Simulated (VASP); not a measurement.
# Be2ZnSe3 (P3m1) in VASP: notebook

Runs on Be2ZnSe3. Level: PBE. Tasks: single point, relaxation of cell and atoms.

All numbers are computed with VASP 6.6.1; they aren't measurements. Logs are shortened: lines on timing, memory, paths and dates and some standing lists are left out, and cuts for length are marked.

## Step 1: The cell of the first run

The structure is trigonal, space group P3m1 (No. 156). Conventional cell: a = 3.773 Å, b = 3.773 Å, c = 9.241 Å, α = 90.00°, β = 90.00°, γ = 120.00°. Be (site symmetry 3m) has 4 Se at 2.31 Å within 3.1 Å. Be (site symmetry 3m) has 4 Se at 2.31 Å within 3.1 Å. Within 3.1 Å of Zn (site symmetry 3m) lie 4 Se at 2.31 Å. Within 3.1 Å of Se (site symmetry 3m) lie 3 Zn at 2.31 Å and 1 Be at 2.31 Å. Se (site symmetry 3m) has 3 Be at 2.31 Å and 1 Zn at 2.31 Å within 3.1 Å. Within 3.1 Å of Se (site symmetry 3m) lie 4 Be at 2.31 Å.

## Step 2: Single point, PBE

The input, INCAR:

```
PREC     = Accurate       # precision mode
ENCUT    = 520            # plane-wave cutoff, eV
EDIFF    = 1E-6           # SCF threshold, eV
ISMEAR   = 0              # smearing method
SIGMA    = 0.1            # smearing width, eV
LREAL    = False          # projectors in reciprocal space
LASPH    = True           # aspherical terms in the spheres
NELM     = 100            # most SCF steps
ALGO     = Normal         # electronic algorithm
ISIF     = 2              # what is computed and relaxed
LWAVE    = False          # write WAVECAR
LCHARG   = False          # write CHGCAR
GGA      = PE             # functional
NBANDS   = 26             # bands
```

The input, KPOINTS:

```
regular mesh
0
Gamma
  6 6 2
```

The input, POSCAR:

```
Be2ZnSe3
1.0
    3.7727717700      0.0000000000      0.0000000000
   -1.8863858900      3.2673162000      0.0000000000
    0.0000000000      0.0000000000      9.2413657600
Be Zn Se
2 1 3
Direct
    0.0000000000      0.0000000000      0.0000000000
    0.6666666700      0.3333333300      0.3333333300
    0.3333333300      0.6666666700      0.6666666700
    0.0000000000      0.0000000000      0.7500000000
    0.3333333300      0.6666666700      0.4166666700
    0.6666666700      0.3333333300      0.0833333300
```

Potentials or basis: VASP PAW PBE potentials, release 64 (Be, Zn, Se).

Run with:

```bash
$ cat potpaw_PBE.64/Be/POTCAR potpaw_PBE.64/Zn/POTCAR potpaw_PBE.64/Se/POTCAR > POTCAR
$ mpirun -np 1 vasp_std > vasp.out
```

OUTCAR:

```text
PREC = Accurate
   ENCUT = 520
   EDIFF = 1E-6
   ISMEAR = 0
   LREAL = False
   LASPH = True
   NELM = 100
   ISIF = 2
   GGA = PE

 ion  position               nearest neighbor table
   1  0.000  0.000  0.000-   6 2.31   6 2.31   4 2.31   6 2.31
   2  0.667  0.333  0.333-   5 2.31   6 2.31   5 2.31   5 2.31
   3  0.333  0.667  0.667-   4 2.31   4 2.31   5 2.31   4 2.31
   4  0.000  0.000  0.750-   3 2.31   3 2.31   1 2.31   3 2.31
   5  0.333  0.667  0.417-   2 2.31   3 2.31   2 2.31   2 2.31
   6  0.667  0.333  0.083-   1 2.31   1 2.31   2 2.31   1 2.31

  LATTYP: Found a hexagonal cell.
 ALAT       =     3.7727717700
 C/A-ratio  =     2.4494897448

  Lattice vectors:

 A1 = (   3.7727717700,   0.0000000000,   0.0000000000)
 A2 = (  -1.8863858900,   3.2673162000,   0.0000000000)
 A3 = (   0.0000000000,   0.0000000000,   9.2413657600)

Analysis of symmetry for initial positions (statically):
=====================================================================
 Subroutine PRICEL returns:
 Original cell was already a primitive cell.

 Routine SETGRP: Setting up the symmetry group for a
 hexagonal supercell.

 Subroutine GETGRP returns: Found  6 space group operations
 (whereof  6 operations were pure point group operations)
 out of a pool of 24 trial point group operations.

The static configuration has the point symmetry C_3v.

Analysis of symmetry for dynamics (positions and initial velocities):
=====================================================================
 Subroutine PRICEL returns:
 Original cell was already a primitive cell.

 Routine SETGRP: Setting up the symmetry group for a
 hexagonal supercell.

 Subroutine GETGRP returns: Found  6 space group operations
 (whereof  6 operations were pure point group operations)
 out of a pool of 24 trial point group operations.

The dynamic configuration has the point symmetry C_3v.

 Subroutine INISYM returns: Found  6 space group operations
 (whereof  6 operations are pure point group operations),
 and found     1 'primitive' translations

----------------------------------------------------------------------------------------

                                     Primitive cell

  volume of cell :     113.9168

  direct lattice vectors                    reciprocal lattice vectors
     3.772771770  0.000000000  0.000000000     0.265057115  0.153030797  0.000000000
    -1.886385890  3.267316200  0.000000000     0.000000000  0.306061593  0.000000000
     0.000000000  0.000000000  9.241365760     0.000000000  0.000000000  0.108209114

  length of vectors
     3.772771770  3.772771776  9.241365760     0.306061593  0.306061593  0.108209114

  position of ions in fractional coordinates (direct lattice)
     0.000000000  0.000000000  0.000000000
     0.666666670  0.333333330  0.333333330
     0.333333330  0.666666670  0.666666670
     0.000000000  0.000000000  0.750000000
     0.333333330  0.666666670  0.416666670
     0.666666670  0.333333330  0.083333330

  ion indices of the primitive-cell ions
   primitive index   ion index
                 1           1
                 2           2
                 3           3
                 4           4
                 5           5
                 6           6

----------------------------------------------------------------------------------------

 KPOINTS: regular mesh

Automatic generation of k-mesh.
 Grid dimensions read from file:
 generate k-points for:    6    6    2

 Generating k-lattice:

  Cartesian coordinates                     Fractional coordinates (reciprocal lattice)
     0.044176186  0.025505133  0.000000000     0.166666667  0.000000000  0.000000000
     0.000000000  0.051010265  0.000000000     0.000000000  0.166666667  0.000000000
     0.000000000  0.000000000  0.054104557     0.000000000  0.000000000  0.500000000

  Length of vectors
     0.051010266  0.051010265  0.054104557

  Shift w.r.t. Gamma in fractional coordinates (k-lattice)
     0.000000000  0.000000000  0.000000000

 Subroutine IBZKPT returns following result:
[... 55 lines left out ...]

 k-point     4 :       0.5000    0.0000    0.0000
  band No.  band energies     occupation
      1      -9.9500      2.00000
      2      -9.6653      2.00000
      3      -9.3407      2.00000
      4      -4.0447      2.00000
      5      -3.9397      2.00000
      6      -3.7609      2.00000
[... 18 lines left out ...]
     25      10.1381      0.00000
     26      11.1291      0.00000

 k-point     5 :       0.1667    0.1667    0.0000
  band No.  band energies     occupation
      1     -10.4488      2.00000
      2      -9.8604      2.00000
      3      -9.6105      2.00000
      4      -4.0637      2.00000
      5      -4.0250      2.00000
      6      -3.8955      2.00000
[... 18 lines left out ...]
     25       9.1696      0.00000
     26       9.4379      0.00000

 k-point     6 :       0.3333    0.1667    0.0000
  band No.  band energies     occupation
      1      -9.9790      2.00000
      2      -9.6355      2.00000
      3      -9.3553      2.00000
      4      -4.0076      2.00000
      5      -3.9245      2.00000
      6      -3.7814      2.00000
[... 137 lines left out ...]
 k-point    11 :       0.5000    0.0000    0.5000
  band No.  band energies     occupation
      1      -9.9612      2.00000
      2      -9.6276      2.00000
      3      -9.3699      2.00000
      4      -4.0394      2.00000
      5      -3.9400      2.00000
      6      -3.7601      2.00000
[... 18 lines left out ...]
     25      11.5234      0.00000
     26      11.8051      0.00000

 k-point    12 :       0.1667    0.1667    0.5000
  band No.  band energies     occupation
      1     -10.3850      2.00000
      2     -10.0414      2.00000
      3      -9.4870      2.00000
      4      -4.0658      2.00000
      5      -4.0199      2.00000
      6      -3.8638      2.00000
[... 18 lines left out ...]
     25       9.7560      0.00000
     26       9.9173      0.00000

 k-point    13 :       0.3333    0.1667    0.5000
  band No.  band energies     occupation
      1      -9.9650      2.00000
      2      -9.6647      2.00000
      3      -9.3406      2.00000
      4      -4.0010      2.00000
      5      -3.9275      2.00000
      6      -3.7797      2.00000
[... 18 lines left out ...]
     25       9.8818      0.00000
     26      10.5446      0.00000

 k-point    14 :       0.3333    0.3333    0.5000
  band No.  band energies     occupation
      1      -9.7921      2.00000
      2      -9.5544      2.00000
      3      -9.2875      2.00000
      4      -3.9923      2.00000
      5      -3.8093      2.00000
      6      -3.7957      2.00000
[... 18 lines left out ...]
     25      10.6039      0.00000
     26      10.6953      0.00000

------------------------ aborting loop because EDIFF is reached ----------------------------------------

  FORCE on cell =-STRESS in cart. coord.  units (eV):
  Direction    XX          YY          ZZ          XY          YZ          ZX
  --------------------------------------------------------------------------------------
  -------------------------------------------------------------------------------------
  Total        2.2140321      2.2140321      2.0810031     -0.0000000      0.0000000      0.0000000
  in kB       31.1391417     31.1391418     29.2681619     -0.0000000      0.0000000      0.0000000
  external PRESSURE =      30.5154818 kB  Pullay stress =       0.0000000 kB

 VOLUME and BASIS-vectors are now :
 -----------------------------------------------------------------------------
  energy-cutoff  :      520.00
  volume of cell :      113.92
      direct lattice vectors                 reciprocal lattice vectors
     3.772771770  0.000000000  0.000000000     0.265057115  0.153030797  0.000000000
    -1.886385890  3.267316200  0.000000000     0.000000000  0.306061593  0.000000000
     0.000000000  0.000000000  9.241365760     0.000000000  0.000000000  0.108209114

 POSITION                                       TOTAL-FORCE (eV/Angst)
 -----------------------------------------------------------------------------------
      0.00000      0.00000      0.00000         0.000000     -0.000000     -0.012215
      1.88639      1.08911      3.08046         0.000000     -0.000000     -0.099020
     -0.00000      2.17821      6.16091         0.000000     -0.000000      0.091331
      0.00000      0.00000      6.93102         0.000000     -0.000000      1.867145
     -0.00000      2.17821      3.85057         0.000000     -0.000000     -1.847781
      1.88639      1.08911      0.77011        -0.000000      0.000000      0.000539
 -----------------------------------------------------------------------------------
    total drift:                                0.000002     -0.000001     -0.001499

  FREE ENERGIE OF THE ION-ELECTRON SYSTEM (eV)
  ---------------------------------------------------
  free  energy   TOTEN  =       -23.1494068764 eV

  energy  without entropy=      -23.1494068764  energy(sigma->0) =      -23.14940688
```

It took 40 s on 1 thread of AMD EPYC 7R13 (Zen 3), shared host; peak memory 0.2 GiB.

What came out:

```yaml
Free_energy: -23.1494 eV
Pressure: 3.1 GPa
Largest_force: 1.867 eV/Å
Band_gap_on_the_k_mesh: 2.55 eV (least direct gap 2.86 eV)
```

Forces in eV/Å, atoms in the order of the input:
```
Be   0.000  0.000 -0.012
Be   0.000  0.000 -0.099
Zn   0.000  0.000  0.091
Se   0.000  0.000  1.867
Se   0.000  0.000 -1.848
Se   0.000  0.000  0.001
```

Levels at points of the mesh, in eV from the valence-band top:
```tsv
k point	band 14	band 15	band 16	band 17	band 18	band 19	band 20	band 21
(0.00, 0.00, 0.00)	-0.89	-0.13	0.00	0.00	2.86	3.49	3.68	4.82
(0.50, 0.00, 0.00)	-2.41	-2.08	-1.75	-1.45	2.55	3.77	4.06	4.33
(0.00, 0.00, 0.50)	-0.69	-0.69	-0.13	-0.13	3.38	3.64	3.78	5.08
(0.50, 0.00, 0.50)	-2.44	-2.27	-1.14	-1.12	3.16	3.42	3.44	5.02
```

Caveat: the cell stands under pressure; forces of over 1 eV/Å act on the atoms, so gaps and moduli don't describe the material at rest.

## Step 3: Single point, PBE

This run uses another cell than the first one, of 19.37 Å³/atom.

The input, INCAR:

```
SYSTEM = Be2ZnSe3
PREC = Accurate
ENCUT = 520
EDIFF = 1E-6
ISMEAR = 0
SIGMA = 0.1
LREAL = .FALSE.
LASPH = .TRUE.
NELM = 100
ALGO = Normal
ISIF = 2
LWAVE = .FALSE.
LCHARG = .FALSE.
GGA = PE
NBANDS = 26
```

The input, KPOINTS:

```
Automatic mesh
0
G
  6 6 2
  0 0 0
```

The input, POSCAR:

```
Be2ZnSe3
1.0
    3.7906795703      0.0000000029      0.0000000000
   -1.8953397877      3.2828248041      0.0000000000
    0.0000000000      0.0000000000      9.3387168360
Be Zn Se
2 1 3
Direct
    0.0000000000      0.0000000000      0.0085697768
    0.6666666667      0.3333333333      0.3243178587
    0.3333333333      0.6666666667      0.6631048295
    0.0000000000      0.0000000000      0.7699501608
    0.3333333333      0.6666666667      0.3997797626
    0.6666666667      0.3333333333      0.0842776116
```

Potentials or basis: VASP PAW PBE potentials, release 64 (Be, Zn, Se).

Run with:

```bash
$ cat potpaw_PBE.64/Be/POTCAR potpaw_PBE.64/Zn/POTCAR potpaw_PBE.64/Se/POTCAR > POTCAR
$ mpirun -np 1 vasp_std > vasp.out
```

Run time: 42 s. Hardware: 1 thread of AMD EPYC 7R13 (Zen 3), shared host; peak memory 0.2 GiB.

The run converged. Its results:

```
Free energy            : -23.4863 eV
Pressure               : 0.2 GPa
Largest force          : 0.031 eV/Å
Band gap on the k mesh : 2.36 eV (least direct gap 2.52 eV)
```

Forces in eV/Å, atoms in the order of the input:
```
Be   0.000  0.000 -0.014
Be   0.000  0.000 -0.006
Zn   0.000  0.000 -0.009
Se   0.000  0.000  0.031
Se   0.000  0.000 -0.010
Se   0.000  0.000  0.007
```

Stress tensor (GPa, compression positive):
```
0.23 0.00 0.00
0.00 0.23 0.00
0.00 0.00 0.12
```

Levels at points of the mesh, in eV from the valence-band top:
```tsv
k point	band 15	band 16	band 17	band 18	band 19	band 20
(0.00, 0.00, 0.00)	-0.43	0.00	0.00	2.52	3.36	3.48
(0.50, 0.00, 0.00)	-2.32	-1.96	-1.25	2.36	3.48	3.89
(0.00, 0.00, 0.50)	-0.93	-0.09	-0.09	3.28	3.41	3.59
(0.50, 0.00, 0.50)	-2.24	-1.34	-1.03	2.89	3.05	3.47
```

A k mesh can miss the band edges.

## Step 4: Relaxation of cell and atoms, PBE

The input, INCAR:

```
PREC = Accurate ; ENCUT = 600
EDIFF = 1E-6 ; ISMEAR = 0
SIGMA = 0.1 ; LREAL = False
LASPH = True ; NELM = 80
ALGO = Normal ; ISIF = 3
LWAVE = False ; LCHARG = False
GGA = PE ; IBRION = 2
NSW = 90 ; EDIFFG = -0.04
```

The input, KPOINTS:

```
Automatic mesh
0
Gamma
  6 6 2
```

The input, POSCAR:

```
Be2ZnSe3
1.0
    3.7727717700      0.0000000000      0.0000000000
   -1.8863858900      3.2673162000      0.0000000000
    0.0000000000      0.0000000000      9.2413657600
Be Zn Se
2 1 3
Direct
    0.0000000000      0.0000000000      0.0000000000
    0.6666666700      0.3333333300      0.3333333300
    0.3333333300      0.6666666700      0.6666666700
    0.0000000000      0.0000000000      0.7500000000
    0.3333333300      0.6666666700      0.4166666700
    0.6666666700      0.3333333300      0.0833333300
```

Run with:

```bash
$ cat potpaw_PBE.64/Be/POTCAR potpaw_PBE.64/Zn/POTCAR potpaw_PBE.64/Se/POTCAR > POTCAR
$ mpirun -np 1 vasp_std > vasp.out
```

It took 3.5 min on 1 thread of AMD EPYC 7R13 (Zen 3), shared host; peak memory 0.25 GiB.

The run converged. Its results:

| Item | Value |
| --- | --- |
| Free energy | -23.4861 eV |
| Relaxed volume | 19.45 Å³/atom |
| Relaxed cell | a = 3.799 Å, b = 3.799 Å, c = 9.341 Å, α = 90.00°, β = 90.00°, γ = 120.00° |
| Space group after relaxing (to 0.1 Å) | P3m1 (No. 156) |
| Energy gained by relaxing | 56.1 meV/atom |
| Ionic steps | 9 |
| Pressure after relaxing | -0.1 GPa |
| Largest force after relaxing | 0.011 eV/Å |
| Band gap on the k mesh | 2.37 eV (least direct gap 2.51 eV) |

Forces in eV/Å, atoms in the order of the input:
```
Be   0.000  0.000 -0.010
Be   0.000  0.000  0.002
Zn   0.000  0.000  0.009
Se   0.000  0.000 -0.009
Se   0.000  0.000 -0.003
Se   0.000  0.000  0.011
```

Stress tensor (GPa, compression positive):
```
-0.16  0.00  0.00
 0.00 -0.16  0.00
 0.00  0.00 -0.03
```

The path:
```csv
step,energy change (eV),largest force (eV/Å),pressure (GPa),volume (Å³)
1,0.0000,1.8668,3.05,113.92
2,-0.2380,0.7042,-1.43,119.99
3,-0.2411,0.5637,-1.89,120.78
4,-0.3024,0.4346,-0.46,117.77
5,-0.3128,0.5033,0.45,116.03
6,-0.3327,0.1659,0.25,116.14
7,-0.3363,0.0638,0.18,116.21
8,-0.3363,0.0644,0.19,116.22
9,-0.3368,0.0112,-0.12,116.72
```

Final structure:
```
CELL_PARAMETERS angstrom
3.79861 0.00000 0.00000
-1.89931 3.28969 0.00000
0.00000 0.00000 9.34063
ATOMIC_POSITIONS crystal
Be 0.00000 0.00000 0.00867
Be 0.66667 0.33333 0.32417
Zn 0.33333 0.66667 0.66317
Se 0.00000 0.00000 0.77019
Se 0.33333 0.66667 0.39963
Se 0.66667 0.33333 0.08418
```

Levels at points of the mesh, in eV from the valence-band top:
| k point | band 13 | band 14 | band 15 | band 16 | band 17 | band 18 | band 19 | band 20 | band 21 |
| --- | --- | --- | --- | --- | --- | --- | --- | --- | --- |
| (0.00, 0.00, 0.00) | -1.04 | -1.04 | -0.42 | 0.00 | 0.00 | 2.51 | 3.34 | 3.46 | 4.66 |
| (0.50, 0.00, 0.00) | -2.74 | -2.49 | -2.30 | -1.94 | -1.23 | 2.37 | 3.48 | 3.90 | 4.16 |
| (0.00, 0.00, 0.50) | -1.52 | -0.92 | -0.92 | -0.09 | -0.09 | 3.26 | 3.39 | 3.57 | 4.86 |
| (0.50, 0.00, 0.50) | -3.22 | -2.74 | -2.23 | -1.32 | -1.02 | 2.90 | 3.05 | 3.48 | 4.59 |

## Step 5: Single point, PBE

This run uses another cell than the first one, of 19.37 Å³/atom.

The input, INCAR:

```
ALGO = Normal ; EDIFF = 1E-7
ENCUT = 520 ; GGA = PE
ISIF = 2 ; ISMEAR = 0
LASPH = T ; LCHARG = F
LREAL = F ; LWAVE = F
NBANDS = 26 ; NELM = 100
PREC = Accurate ; SIGMA = 0.02
```

The input, KPOINTS:

```
k-points
0
Gamma
  12 12 4
```

The input, POSCAR:

```
Be2ZnSe3
1.0
    3.7899660610      0.0000000000      0.0000000000
   -1.8949830305      3.2822068883      0.0000000000
    0.0000000000      0.0000000000      9.3406562903
Be Zn Se
2 1 3
Direct
    0.0000000000      0.0000000000      0.0084443586
    0.6666666667      0.3333333333      0.3242366221
    0.3333333333      0.6666666667      0.6631088790
    0.0000000000      0.0000000000      0.7700450229
    0.3333333333      0.6666666667      0.3998319880
    0.6666666667      0.3333333333      0.0843331293
```

Run with:

```bash
$ cat potpaw_PBE.64/Be/POTCAR potpaw_PBE.64/Zn/POTCAR potpaw_PBE.64/Se/POTCAR > POTCAR
$ mpirun -np 1 vasp_std > vasp.out
```

Wall time 2.9 min (1 thread of AMD EPYC 7R13 (Zen 3), shared host); peak memory 0.31 GiB.

The run converged. Its results:

```
Free energy            : -23.4938 eV
Pressure               : 0.2 GPa
Largest force          : 0.020 eV/Å
Band gap on the k mesh : 2.36 eV (least direct gap 2.52 eV)
```

Forces in eV/Å, atoms in the order of the input:
```
Be   0.000  0.000  0.000
Be   0.000  0.000  0.002
Zn   0.000  0.000 -0.009
Se   0.000  0.000  0.020
Se   0.000  0.000 -0.011
Se   0.000  0.000 -0.002
```

Levels at points of the mesh, in eV from the valence-band top:
| k point | band 15 | band 16 | band 17 | band 18 | band 19 | band 20 |
| --- | --- | --- | --- | --- | --- | --- |
| (0.00, 0.00, 0.00) | -0.43 | 0.00 | 0.00 | 2.52 | 3.37 | 3.48 |
| (0.50, 0.00, 0.00) | -2.32 | -1.95 | -1.25 | 2.36 | 3.48 | 3.90 |
| (0.00, 0.00, 0.50) | -0.93 | -0.09 | -0.09 | 3.28 | 3.41 | 3.59 |
| (0.50, 0.00, 0.50) | -2.24 | -1.34 | -1.03 | 2.90 | 3.05 | 3.47 |

## Step 6: Summary

```tsv
task	cell	k mesh	cutoff (eV)	smearing	gap on the mesh (eV)	pressure (GPa)	largest force (eV/Å)
single point	a = 3.773, b = 3.773, c = 9.241 Å, angles 90.0, 90.0, 120.0°, 6 atoms, atomic positions A	6 × 6 × 2	520	gaussian 0.1 eV	2.55	3.1	1.87
single point	a = 3.791, b = 3.791, c = 9.339 Å, angles 90.0, 90.0, 120.0°, 6 atoms, atomic positions B	6 × 6 × 2	520	gaussian 0.1 eV	2.36	0.2	0.03
relaxation of cell and atoms	relaxed from a = 3.773, b = 3.773, c = 9.241 Å, angles 90.0, 90.0, 120.0°, 6 atoms, atomic positions A	6 × 6 × 2	600	gaussian 0.1 eV	2.37	-0.1	0.01
single point	a = 3.790, b = 3.790, c = 9.341 Å, angles 90.0, 90.0, 120.0°, 6 atoms, atomic positions C	12 × 12 × 4	520	gaussian 0.02 eV	2.36	0.2	0.02
```

Alike in all rows: level PBE; potentials or basis VASP PAW PBE potentials, release 64 (Be, Zn, Se); no spin polarisation.

Caveats: the cell stands under pressure (at least some runs); forces of over 1 eV/Å act on the atoms, so gaps and moduli don't describe the material at rest (at least some runs).

Total energies depend on the potentials used, so only differences within one code and one set of settings carry meaning.
